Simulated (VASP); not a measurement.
# AlGaAs2 (R3m) in VASP: further runs

The runs below take AlGaAs2 through single point, with LDA.

All numbers are computed with VASP 6.6.1; they aren't measurements. Logs are shortened: lines on timing, memory, paths and dates and some standing lists are left out, and cuts for length are marked.

### Step 1. The cell of the first run

Symmetry: R3m, No. 160, trigonal system. Conventional cell: a = 4.011 Å, b = 4.011 Å, c = 19.638 Å, α = 90.00°, β = 90.00°, γ = 120.00°. Within 3.2 Å of Al (site symmetry 3m) lie 4 As at 2.40 to 2.47 Å. Ga (site symmetry 3m) has 4 As at 2.45 to 2.46 Å within 3.2 Å. Within 3.2 Å of As (site symmetry 3m) lie 1 Al at 2.40 Å and 3 Ga at 2.46 Å. Within 3.2 Å of As (site symmetry 3m) lie 1 Ga at 2.45 Å and 3 Al at 2.47 Å.

### Step 2. Single point, LDA (atoms displaced along a vibrational mode)

Input file INCAR:

```
PREC = Accurate
ENCUT = 500
EDIFF = 1E-6
ISMEAR = 0
SIGMA = 0.05
LREAL = F
LASPH = T
NELM = 120
ALGO = Normal
ISIF = 2
LWAVE = F
LCHARG = F
NBANDS = 21
GGA_COMPAT = F
```

Input file KPOINTS:

```
Automatic mesh
0
Gamma
  12 12 12
```

Input file POSCAR:

```
AlGaAs2
1.0
    2.0056614335      1.1579691685      6.5458783057
   -2.0056614335      1.1579691685      6.5458783057
    0.0000000000     -2.3159383371      6.5458783057
Al Ga As
1 1 2
Direct
    1.0023050115      1.0023050115      1.0023050115
    0.5001061751      0.5001061751      0.5001061751
    0.1242724548      0.1242724548      0.1242724548
    0.6249449707      0.6249449707      0.6249449707
```

Potentials or basis: VASP PAW LDA potentials, release 64 (Al, Ga_d, As).

On the command line:

```sh
> cat potpaw_LDA.64/Al/POTCAR potpaw_LDA.64/Ga_d/POTCAR potpaw_LDA.64/As/POTCAR > POTCAR
> mpirun -np 1 vasp_std > vasp.out
```

OUTCAR:

```text
PREC = Accurate
   ENCUT = 500
   EDIFF = 1E-6
   ISMEAR = 0
   LREAL = F
   LASPH = T
   NELM = 120
   ISIF = 2

 ion  position               nearest neighbor table
   1  0.002  0.002  0.002-   3 2.40   4 2.47   4 2.47   4 2.47
   2  0.500  0.500  0.500-   4 2.45   3 2.46   3 2.46   3 2.46
   3  0.124  0.124  0.124-   1 2.40   2 2.46   2 2.46   2 2.46
   4  0.625  0.625  0.625-   2 2.45   1 2.47   1 2.47   1 2.47

  LATTYP: Found a trigonal (rhomboedric) cell.
 ALAT       =     6.9434928656
 COS(alpha) =     0.8331257773

  Lattice vectors:

 A1 = (   2.0056614335,   1.1579691685,   6.5458783057)
 A2 = (  -2.0056614335,   1.1579691685,   6.5458783057)
 A3 = (   0.0000000000,  -2.3159383371,   6.5458783057)

Analysis of symmetry for initial positions (statically):
=====================================================================
 Subroutine PRICEL returns:
 Original cell was already a primitive cell.

 Routine SETGRP: Setting up the symmetry group for a
 trigonal (rhombohedral) supercell.

 Subroutine GETGRP returns: Found  6 space group operations
 (whereof  6 operations were pure point group operations)
 out of a pool of 12 trial point group operations.

The static configuration has the point symmetry C_3v.

Analysis of symmetry for dynamics (positions and initial velocities):
=====================================================================
 Subroutine PRICEL returns:
 Original cell was already a primitive cell.

 Routine SETGRP: Setting up the symmetry group for a
 trigonal (rhombohedral) supercell.

 Subroutine GETGRP returns: Found  6 space group operations
 (whereof  6 operations were pure point group operations)
 out of a pool of 12 trial point group operations.

The dynamic configuration has the point symmetry C_3v.

 Subroutine INISYM returns: Found  6 space group operations
 (whereof  6 operations are pure point group operations),
 and found     1 'primitive' translations

----------------------------------------------------------------------------------------

                                     Primitive cell

  volume of cell :      91.2166

  direct lattice vectors                    reciprocal lattice vectors
     2.005661433  1.157969168  6.545878306     0.249294318  0.143930142  0.050922629
    -2.005661433  1.157969168  6.545878306    -0.249294318  0.143930142  0.050922629
     0.000000000 -2.315938337  6.545878306     0.000000000 -0.287860284  0.050922629

  length of vectors
     6.943492866  6.943492866  6.943492866     0.292329706  0.292329706  0.292329706

  position of ions in fractional coordinates (direct lattice)
     0.002305011  0.002305011  0.002305011
     0.500106175  0.500106175  0.500106175
     0.124272455  0.124272455  0.124272455
     0.624944971  0.624944971  0.624944971

  ion indices of the primitive-cell ions
   primitive index   ion index
                 1           1
                 2           2
                 3           3
                 4           4

----------------------------------------------------------------------------------------

 KPOINTS: Automatic mesh

Automatic generation of k-mesh.
 Grid dimensions read from file:
 generate k-points for:   12   12   12

 Generating k-lattice:

  Cartesian coordinates                     Fractional coordinates (reciprocal lattice)
     0.020774527  0.011994178  0.004243552     0.083333333  0.000000000  0.000000000
    -0.020774527  0.011994178  0.004243552     0.000000000  0.083333333  0.000000000
     0.000000000 -0.023988357  0.004243552     0.000000000  0.000000000  0.083333333

  Length of vectors
     0.024360809  0.024360809  0.024360809

  Shift w.r.t. Gamma in fractional coordinates (k-lattice)
     0.000000000  0.000000000  0.000000000

 Subroutine IBZKPT returns following result:
 ===========================================

 Found    189 irreducible k-points:

 Following reciprocal coordinates:
            Coordinates               Weight
  0.000000  0.000000  0.000000      1.000000
  0.083333 -0.000000 -0.000000      6.000000
  0.166667 -0.000000 -0.000000      6.000000
  0.250000 -0.000000  0.000000      6.000000
  0.333333 -0.000000  0.000000      6.000000
  0.416667 -0.000000 -0.000000      6.000000
[... 16 lines left out ...]
  0.500000  0.166667 -0.000000     12.000000
 -0.416667  0.166667 -0.000000     12.000000
 [... further k-points ...]
   k-points           NKPTS =    189   k-points in BZ     NKDIM =    189   number of bands    NBANDS=     21
   number of dos      NEDOS =    301   number of ions     NIONS =      4
   total plane-waves  NPLWV = 157464
   dimension x,y,z NGX =    54 NGY =   54 NGZ =   54
   dimension x,y,z NGXF=   108 NGYF=  108 NGZF=  108
   ions per type =               1   1   2
   NGX,Y,Z   is equivalent  to a cutoff of  12.93, 12.93, 12.93 a.u.
   NGXF,Y,Z  is equivalent  to a cutoff of  25.86, 25.86, 25.86 a.u.
 SYSTEM =  unknown system
   PREC   = accura    normal or accurate (medium, high low for compatibility)
   ISTART =      0    job   : 0-new  1-cont  2-samecut
   ICHARG =      2    charge: 1-file 2-atom 10-const
   ISPIN  =      1    spin polarized calculation?
   LNONCOLLINEAR =      F non collinear calculations
   LSORBIT =      F    spin-orbit coupling
   LASPH  =      T    aspherical Exc in radial PAW
   ENCUT  =  500.0 eV  36.75 Ry    6.06 a.u.  12.66 12.66 12.66*2*pi/ulx,y,z
   NELM   =    120;   NELMIN=  2; NELMDL= -5     # of ELM steps
   EDIFF  = 0.1E-05   stopping-criterion for ELM
   LREAL  =      F    real-space projection
   EDIFFG = 0.1E-04   stopping-criterion for IOM
   NSW    =      0    number of steps for IOM
   IBRION =     -1    ionic relax: 0-MD 1-quasi-New 2-CG
   NFREE  =      0    steps in history (QN), initial steepest desc. (CG)
   ISIF   =      2    stress and relaxation
   ISYM   =      2    0-nonsym 1-usesym 2-fastsym
   POTIM  = 0.5000    time-step for ionic-motion
   TEBEG  =    0.0;   TEEND  =   0.0 temperature during run
   PSTRESS=    0.0 pullay stress
   NELECT =      26.0000    total number of electrons
   NUPDOWN=      -1.0000    fix difference up-down
   EMIN   =  10.00;   EMAX   =-10.00  energy-range for DOS
   EFERMI =   0.00;   METHOD = LEGACY
   ISMEAR =     0;   SIGMA  =   0.05  broadening in eV -4-tet -1-fermi 0-gaus
   EFERMI_NEDOS =   21; number of points for ismear=-14 and -15
   IALGO  =     38    algorithm
   IMIX   =      4    mixing-type and parameters
     AMIX     =   0.40;   BMIX     =  1.00
     AMIX_MAG =   1.60;   BMIX_MAG =  1.00
  volume/ion in A,a.u.               =      22.80       153.89
  Fermi-wavevector in a.u.,A,eV,Ry     =   1.077394  2.035980 15.793351  1.160779
  Thomas-Fermi vector in A             =   2.213305
   LORBIT       =      0    0 simple, 1 ext, 2 COOP (PROOUT), +10 PAW based schemes
   GGA     = CA    functional components
   LHFCALC =     F    Hartree Fock is set to
   AEXX    =    0.0000 exact exchange contribution
   IVDW    =     0    specifies the selected vdW correction
   LEPSILON=     F    determine dielectric tensor
   LRPA    =     F    only Hartree local field effects (RPA)
 non-spin polarized calculation
 Gauss-broadening in eV      SIGMA  =   0.05
  energy-cutoff  :      500.00
  volume of cell :       91.22
 maximum number of plane-waves:      2352
 NGX is ok and might be reduce to    54
   NGX = 25   NGY = 25   NGZ = 25

 number of electron      26.0000001 magnetization

 Free energy of the ion-electron system (eV)
  ---------------------------------------------------
  ext. energy  EPLUGINS =         0.00000000
  ---------------------------------------------------
  free energy    TOTEN  =       -20.11009511 eV

  energy without entropy =      -20.11009511  energy(sigma->0) =      -20.11009511

 E-fermi :   4.0042     XC(G=0):  -9.5647

 val. band max:        3.7635347554   @ k =   0.0000   0.0000   0.0000
 cond. band min:       4.4078492579   @ k =   0.0000   0.0000   0.0000
 fundamental gap:      0.6443145025
 Fermi energy:         4.0042461997

 k-point     1 :       0.0000    0.0000    0.0000
  band No.  band energies     occupation
      1     -11.0738      2.00000
      2     -11.0300      2.00000
      3     -11.0300      2.00000
      4     -10.9656      2.00000
      5     -10.9656      2.00000
      6      -8.5941      2.00000
[... 13 lines left out ...]
     20       8.3655      0.00000
     21      11.3193      0.00000

 k-point     2 :       0.0833   -0.0000   -0.0000
  band No.  band energies     occupation
      1     -11.0741      2.00000
      2     -11.0319      2.00000
      3     -11.0283      2.00000
      4     -10.9666      2.00000
      5     -10.9655      2.00000
      6      -8.5253      2.00000
[... 13 lines left out ...]
     20       8.6031      0.00000
     21      11.6183      0.00000

 k-point     3 :       0.1667   -0.0000   -0.0000
  band No.  band energies     occupation
      1     -11.0767      2.00000
      2     -11.0350      2.00000
      3     -11.0235      2.00000
      4     -10.9691      2.00000
      5     -10.9650      2.00000
      6      -8.3235      2.00000
[... 13 lines left out ...]
     20       9.2515      0.00000
     21      11.3727      0.00000
[... 457 lines left out ...]
 k-point    23 :       0.5000    0.1667   -0.0000
  band No.  band energies     occupation
      1     -11.0996      2.00000
      2     -11.0314      2.00000
      3     -11.0099      2.00000
      4     -10.9752      2.00000
      5     -10.9630      2.00000
      6      -6.9647      2.00000
[... 13 lines left out ...]
     20      11.0074      0.00000
     21      11.3985      0.00000

 k-point    24 :      -0.4167    0.1667   -0.0000
  band No.  band energies     occupation
      1     -11.1016      2.00000
      2     -11.0306      2.00000
      3     -11.0093      2.00000
      4     -10.9755      2.00000
      5     -10.9627      2.00000
      6      -6.7344      2.00000
[... 13 lines left out ...]
     20      11.0867      0.00000
     21      12.0999      0.00000

 [... further k-points ...]

------------------------ aborting loop because EDIFF is reached ----------------------------------------

  FORCE on cell =-STRESS in cart. coord.  units (eV):
  Direction    XX          YY          ZZ          XY          YZ          ZX
  --------------------------------------------------------------------------------------
  -------------------------------------------------------------------------------------
  Total       -1.2612530     -1.2612530     -0.3183409     -0.0000000      0.0000000      0.0000000
  in kB      -22.1533282    -22.1533282     -5.5915116     -0.0000000      0.0000000      0.0000000
  external PRESSURE =     -16.6327227 kB  Pullay stress =       0.0000000 kB

 VOLUME and BASIS-vectors are now :
 -----------------------------------------------------------------------------
  energy-cutoff  :      500.00
  volume of cell :       91.22
      direct lattice vectors                 reciprocal lattice vectors
     2.005661433  1.157969168  6.545878306     0.249294318  0.143930142  0.050922629
    -2.005661433  1.157969168  6.545878306    -0.249294318  0.143930142  0.050922629
     0.000000000 -2.315938337  6.545878306     0.000000000 -0.287860284  0.050922629

 POSITION                                       TOTAL-FORCE (eV/Angst)
 -----------------------------------------------------------------------------------
      0.00000     -0.00000      0.04526         0.000000      0.000000     -0.707157
      0.00000     -0.00000      9.82090         0.000000     -0.000000      0.027007
      0.00000     -0.00000      2.44042         0.000000     -0.000000      0.503743
      0.00000     -0.00000     12.27244         0.000000     -0.000000      0.176408
 -----------------------------------------------------------------------------------
    total drift:                                0.000000      0.000000      0.000043

  FREE ENERGIE OF THE ION-ELECTRON SYSTEM (eV)
  ---------------------------------------------------
  free  energy   TOTEN  =       -20.1100951074 eV

  energy  without entropy=      -20.1100951074  energy(sigma->0) =      -20.11009511
```

Run time: 20 min. Hardware: 1 thread of Oxide Virtual Turin-like, shared host; peak memory 0.54 GiB.

What came out:

| Property | Result |
| --- | --- |
| Free energy | -20.1101 eV |
| Pressure | -1.7 GPa |
| Largest force | 0.707 eV/Å |
| Band gap on the k mesh | 0.64 eV |

Forces in eV/Å, atoms in the order of the input:
```
Al   0.000  0.000 -0.707
Ga   0.000  0.000  0.027
As   0.000  0.000  0.504
As   0.000  0.000  0.176
```

Levels at points of the mesh, in eV from the valence-band top:
```tsv
k point	band 11	band 12	band 13	band 14	band 15	band 16
(0.00, 0.00, 0.00)	-0.18	0.00	0.00	0.64	1.84	3.86
(0.50, 0.00, 0.00)	-3.01	-1.92	-1.72	2.22	2.34	4.70
(0.50, 0.50, 0.00)	-2.44	-1.10	-0.95	1.04	1.35	2.11
(0.50, 0.50, 0.50)	-0.64	-0.54	-0.54	1.45	2.32	4.57
```

Caveat: the cell differs from its parent crystal (atoms displaced along a vibrational mode); semilocal functionals underestimate gaps, and a narrow one can read as zero.

### Step 3. Single point, LDA (atoms displaced along a vibrational mode)

Input file INCAR:

```
PREC     = Accurate       # precision mode
ENCUT    = 500            # plane-wave cutoff, eV
EDIFF    = 1E-6           # SCF threshold, eV
ISMEAR   = 0              # smearing method
SIGMA    = 0.05           # smearing width, eV
LREAL    = False          # projectors in reciprocal space
LASPH    = True           # aspherical terms in the spheres
NELM     = 120            # most SCF steps
ALGO     = Normal         # electronic algorithm
ISIF     = 2              # what is computed and relaxed
LWAVE    = False          # write WAVECAR
LCHARG   = False          # write CHGCAR
NBANDS   = 21             # bands
GGA_COMPAT= False
```

Input file KPOINTS:

```
regular mesh
0
Gamma
  12 12 12
```

Input file POSCAR:

```
AlGaAs2
1.0
    2.0056614335      1.1579691685      6.5458783057
   -2.0056614335      1.1579691685      6.5458783057
    0.0000000000     -2.3159383371      6.5458783057
Al Ga As
1 1 2
Direct
    1.0099434058      1.0099434058      1.0099434058
    0.5000378503      0.5000378503      0.5000378503
    0.1225570991      0.1225570991      0.1225570991
    0.6239730928      0.6239730928      0.6239730928
```

Potentials or basis: VASP PAW LDA potentials, release 64 (Al, Ga_d, As).

On the command line:

```sh
> cat potpaw_LDA.64/Al/POTCAR potpaw_LDA.64/Ga_d/POTCAR potpaw_LDA.64/As/POTCAR > POTCAR
> mpirun -np 1 vasp_std > vasp.out
```

Wall time 27 min (1 thread of Oxide Virtual Turin-like, shared host); peak memory 0.53 GiB.

Results (log left out):

```
Free energy            : -19.7418 eV
Pressure               : -0.5 GPa
Largest force          : 3.662 eV/Å
Band gap on the k mesh : 0.28 eV
```

Forces on the atoms (eV/Å):
```
Al   0.000  0.000 -3.662
Ga   0.000  0.000  0.088
As   0.000  0.000  2.617
As   0.000  0.000  0.957
```

Stress tensor (GPa, compression positive):
```
-3.42  0.00  0.00
 0.00 -3.42  0.00
 0.00  0.00  5.24
```

Levels at points of the mesh, in eV from the valence-band top:
```csv
k point,band 11,band 12,band 13,band 14,band 15,band 16
"(0.00, 0.00, 0.00)",-0.77,0.00,0.00,0.28,1.88,3.44
"(0.50, 0.00, 0.00)",-3.44,-2.37,-1.55,1.88,2.42,4.28
"(0.50, 0.50, 0.00)",-2.71,-1.54,-0.90,0.50,1.12,2.06
"(0.50, 0.50, 0.50)",-1.06,-0.44,-0.44,1.13,2.48,4.23
```

Caveat: the cell differs from its parent crystal (atoms displaced along a vibrational mode); the stress differs along the axes, from -3 to 5 GPa; semilocal functionals underestimate gaps, and a narrow one can read as zero; forces of over 1 eV/Å act on the atoms, so gaps and moduli don't describe the material at rest. A k mesh can miss the band edges.

### Step 4. Single point, LDA (atoms displaced along a vibrational mode)

Input file INCAR:

```
  PREC = Accurate
  ENCUT = 500
  EDIFF = 1E-6
  ISMEAR = 0
  SIGMA = 0.05
  LREAL = F
  LASPH = T
  NELM = 120
  ALGO = Normal
  ISIF = 2
  LWAVE = F
  LCHARG = F
  GGA = CA
  NBANDS = 21
  GGA_COMPAT = F
```

Input file KPOINTS:

```
Automatic mesh
0
Gamma
  12 12 12
```

Input file POSCAR:

```
AlGaAs2
1.0
    2.0056614335      1.1579691685      6.5458783057
   -2.0056614335      1.1579691685      6.5458783057
    0.0000000000     -2.3159383371      6.5458783057
Al Ga As
1 1 2
Direct
    0.9921204856      0.9921204856      0.9921204856
    0.5001972748      0.5001972748      0.5001972748
    0.1265595957      0.1265595957      0.1265595957
    0.6262408079      0.6262408079      0.6262408079
```

On the command line:

```sh
> cat potpaw_LDA.64/Al/POTCAR potpaw_LDA.64/Ga_d/POTCAR potpaw_LDA.64/As/POTCAR > POTCAR
> mpirun -np 1 vasp_std > vasp.out
```

It took 27 min on 1 thread of Oxide Virtual Turin-like, shared host; peak memory 0.53 GiB.

It converged, with:

| Property | Result |
| --- | --- |
| Free energy | -19.9967 eV |
| Pressure | -1.3 GPa |
| Largest force | 1.391 eV/Å |
| Band gap on the k mesh | 0.53 eV |

Forces in eV/Å, atoms in the order of the input:
```
Al   0.000  0.000  1.391
Ga   0.000  0.000 -0.024
As   0.000  0.000 -0.777
As   0.000  0.000 -0.590
```

Stress tensor (GPa, compression positive):
```
-0.21  0.00  0.00
 0.00 -0.21  0.00
 0.00  0.00 -3.52
```

Levels at points of the mesh, in eV from the valence-band top:
```
           k point  band 11  band 12  band 13  band 14  band 15  band 16
(0.00, 0.00, 0.00)    -0.31    -0.31     0.00     0.53     1.19     3.54
(0.50, 0.00, 0.00)    -2.87    -2.53    -1.95     1.56     2.15     4.42
(0.50, 0.50, 0.00)    -2.62    -1.41    -1.01     0.97     1.10     1.63
(0.50, 0.50, 0.50)    -1.41    -0.57    -0.57     1.16     1.67     4.07
```

Caveat: the cell differs from its parent crystal (atoms displaced along a vibrational mode); semilocal functionals underestimate gaps, and a narrow one can read as zero; forces of over 1 eV/Å act on the atoms, so gaps and moduli don't describe the material at rest.

### Step 5. Summary

```tsv
cell	gap on the mesh (eV)	pressure (GPa)	largest force (eV/Å)
as given, atomic positions A	0.64	-1.7	0.71
as given, atomic positions B	0.28	-0.5	3.66
as given, atomic positions C	0.53	-1.3	1.39
```

Alike in all rows: task single point; level LDA; potentials or basis VASP PAW LDA potentials, release 64 (Al, Ga_d, As); no spin polarisation; k mesh 12 × 12 × 12; cutoff (eV) 500; smearing gaussian 0.05 eV.

Caveats: semilocal functionals underestimate gaps, and a narrow one can read as zero; forces of over 1 eV/Å act on the atoms, so gaps and moduli don't describe the material at rest (at least some runs); the stress differs along the axes, from -3 to 5 GPa (at least some runs).

Total energies depend on the potentials used, so only differences within one code and one set of settings carry meaning.
